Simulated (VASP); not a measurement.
Write the native input for VASP 6.6.1 that does the following.

| Quantity | Value |
| --- | --- |
| Task | single point |
| Functional | PBE |
| Potentials or basis | VASP PAW PBE potentials, release 64 (B, P) |
| Cutoff | 500 eV |
| k mesh | 8 × 8 × 8 |
| Occupations | methfessel-paxton, width 0.05 eV |
| Spin | no spin polarisation |
| Dipole correction | no |
| Further INCAR settings | ALGO = Normal; EDIFF = 1e-06; NBANDS = 11 |

The structure of BP lies in POSCAR:

```
BP
1.0
    0.0000000000      2.1554244777      2.1554244777
    2.1554244777      0.0000000000      2.1554244777
    2.1554244777      2.1554244777      0.0000000000
B P
1 1
Direct
    0.0000000000      0.0000000000      0.0000000000
    0.5000000000      0.5000000000      0.5000000000
```

These files were run (other wordings do the same):

INCAR

```
PREC = Accurate ; ENCUT = 500
EDIFF = 1E-6 ; ISMEAR = 1
SIGMA = 0.05 ; LREAL = F
LASPH = T ; NELM = 120
ALGO = Normal ; ISIF = 2
LWAVE = F ; LCHARG = F
GGA = PE ; NBANDS = 11
GGA_COMPAT = F
```

KPOINTS

```
regular mesh
0
Gamma
  8 8 8
```

Potentials or basis: VASP PAW PBE potentials, release 64 (B, P).

Command:

```sh
$ cat potpaw_PBE.64/B/POTCAR potpaw_PBE.64/P/POTCAR > POTCAR
$ mpirun -np 1 vasp_std > vasp.out
```

It gave:

```
Pressure               : -0.4 GPa
Band gap on the k mesh : zero (bands 4 and 5 overlap by 4.11 eV)
```

Caveat: the structure was generated, so it needn't be the stable form of BP.

It took 9.6 s on 1 thread of Intel Xeon 8259CL, on a shared host, peak memory 0.13 GiB.
